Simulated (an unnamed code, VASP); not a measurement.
# TiB2 in VASP and in the unnamed code

File INCAR:

```
  PREC = Accurate
  ENCUT = 520
  EDIFF = 1E-6
  ISMEAR = 0
  SIGMA = 0.1
  LREAL = F
  LASPH = T
  NELM = 60
  ALGO = Normal
  ISIF = 2
  LWAVE = F
  LCHARG = F
  LDIPOL = T
  IDIPOL = 3
  DIPOL = 0.5 0.5 0.491
  GGA = PE
  NBANDS = 48
```

File KPOINTS:

```
Automatic mesh
0
Gamma
  21 21 1
```

POSCAR

```
TiB2
1.0
    3.0291982000      0.0000000000      0.0000000000
   -1.5145991000      2.6233626000      0.0000000000
    0.0000000000      0.0000000000     31.2993997502
B Ti
8 4
Direct
    0.3333333330      0.6666666659      0.3194949449
    0.6666666670      0.3333333330      0.3194949449
    0.3333333330      0.6666666659      0.4226406867
    0.6666666670      0.3333333330      0.4226406867
    0.3333333330      0.6666666659      0.5258428588
    0.6666666670      0.3333333330      0.5258428588
    0.3333333330      0.6666666659      0.6293813599
    0.6666666670      0.3333333330      0.6293813599
    0.0000000000      0.0000000000      0.3710678111
    0.0000000000      0.0000000000      0.4742135622
    0.0000000000      0.0000000000      0.5774982224
    0.0000000000      0.0000000000      0.6784407646
```

Input for the unnamed code:

```yaml
crystal:
  lattice:
    - [3.0291982, 0.0, 0.0]
    - [-1.5145991, 2.6233626, 0.0]
    - [0.0, 0.0, 31.2993997502]
  atoms:
    - { symbol: B, position: [0.333333333, 0.6666666659, 0.3194949449] }
    - { symbol: B, position: [0.666666667, 0.333333333, 0.3194949449] }
    - { symbol: Ti, position: [0.0, 0.0, 0.3710678111] }
    - { symbol: B, position: [0.333333333, 0.6666666659, 0.4226406867] }
    - { symbol: B, position: [0.666666667, 0.333333333, 0.4226406867] }
    - { symbol: Ti, position: [0.0, 0.0, 0.4742135622] }
    - { symbol: B, position: [0.333333333, 0.6666666659, 0.5258428588] }
    - { symbol: B, position: [0.666666667, 0.333333333, 0.5258428588] }
    - { symbol: Ti, position: [0.0, 0.0, 0.5774982224] }
    - { symbol: B, position: [0.333333333, 0.6666666659, 0.6293813599] }
    - { symbol: B, position: [0.666666667, 0.333333333, 0.6293813599] }
    - { symbol: Ti, position: [0.0, 0.0, 0.6784407646] }
basis:
  ecutwfc: 420.0
  fft_grid_basis: typed
kpoints:
  mp_grid: { grid: [21, 21, 1] }
hamiltonian:
  xc: pbe
  pseudopotentials: { kind: paw }
scf:
  occupations: { method: gaussian, width: 0.1 }
output:
  forces: true
  eigenvalues: true
  band_densities:
    - { e_range: [-2.0, -1.0] }
    - { e_range: [-1.0, -0.5] }
    - { e_range: [-0.5, -0.25] }
    - { e_range: [-0.25, 0.0] }
    - { e_range: [0.0, 0.25] }
    - { e_range: [0.25, 0.5] }
    - { e_range: [0.5, 1.0] }
    - { e_range: [1.0, 1.5] }
  band_residual_tolerance: 1.0e-05
  write_potential: true
  elf: true
  write_density: true
  volumetric_format: npy
efield:
  axis: 3
  dipole_correction: true
  ramp_width: 0.04
checkpoint:
  read: start.run
  write: ck
  compress: false
  write_wavefunctions: false
  write_every: 100000
```

Alike in both runs: task single point; functional PBE; k mesh 21 × 21 × 1; occupations gaussian, width 0.1 eV; no spin polarisation.

```csv
,VASP,unnamed code
version,VASP 6.6.1,unnamed code
potentials or method,"VASP PAW PBE potentials, release 64 (B, Ti_sv)","scalar-relativistic, plane waves, PAW"
plane-wave cutoff (eV),520,420
valence electrons in the cell,72,72
```

The unnamed code gave:

* gap on the k mesh at the Fermi level (eV): none
* rms of the force components (eV/Å): 0.216

Task: Estimate VASP's values.

Result: gap on the k mesh at the Fermi level (eV): none; rms of the force components (eV/Å): 0.215.

A gap of «none» marks a metal or a gap that the smearing closes. The unnamed code's warnings: xc potential rough in thin density.

Time and hardware:

- unnamed code: 151 s of wall time on 1 thread of an Arm Neoverse N1, started by `dft run input.yaml --threads 1 --pin off --max-ram 2211MiB --backend cpu --events-out ev --progress --plain --runs-dir out`.

Each time is that of a single run on a shared host, so it is rough. A time includes anything else that the run computed. The unnamed code was a development build. These times show the scale of the cost.
